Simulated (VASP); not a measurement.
Write the native input for VASP 6.6.1 that does the following.

* Task: single point
* Functional: PBE
* Dispersion: D3(BJ)
* Potentials or basis: VASP PAW PBE potentials, release 64 (In_d, P)
* Cutoff: 500 eV
* k mesh: 8 × 8 × 8
* Occupations: gaussian, width 0.02 eV
* Spin: no spin polarisation
* Dipole correction: no
* Further INCAR settings: ALGO = Normal; EDIFF = 1e-06; NBANDS = 16

The structure of InP lies in POSCAR:

```
InP
1.0
    0.0000000000      2.9471874005      2.9471874005
    2.9471874005      0.0000000000      2.9471874005
    2.9471874005      2.9471874005      0.0000000000
In P
1 1
Direct
    0.0000000000      0.0000000000      0.0000000000
    0.2500000000      0.2500000000      0.2500000000
```

The input as run:

INCAR

```
SYSTEM = InP
ALGO     = Normal         ! electronic algorithm
EDIFF    = 1E-6           ! SCF threshold, eV
ENCUT    = 500            ! plane-wave cutoff, eV
GGA      = PE             ! functional
GGA_COMPAT= .False.      
ISIF     = 2              ! what is computed and relaxed
ISMEAR   = 0              ! smearing method
IVDW     = 12             ! dispersion correction
LASPH    = .True.         ! aspherical terms in the spheres
LCHARG   = .False.        ! write CHGCAR
LREAL    = .False.        ! projectors in reciprocal space
LWAVE    = .False.        ! write WAVECAR
NBANDS   = 16             ! bands
NELM     = 120            ! most SCF steps
PREC     = Accurate       ! precision mode
SIGMA    = 0.02           ! smearing width, eV
```

KPOINTS

```
k-points
0
Gamma
  8 8 8
  0 0 0
```

Potentials or basis: VASP PAW PBE potentials, release 64 (In_d, P).

Command:

```console
$ cat potpaw_PBE.64/In_d/POTCAR potpaw_PBE.64/P/POTCAR > POTCAR
$ mpirun -np 1 vasp_std > vasp.out
```

Results of the run:

```
Pressure                   : -0.1 GPa
Band gap on the k mesh     : 0.62 eV
Dispersion energy per atom : -0.308 eV
```

Caveat: semilocal functionals underestimate gaps, and a narrow one can read as zero; spin-orbit coupling is left out, which moves the levels of the heavy elements.

It took 32 s on 1 thread of Intel Xeon 8259CL, on a shared host, peak memory 0.18 GiB.
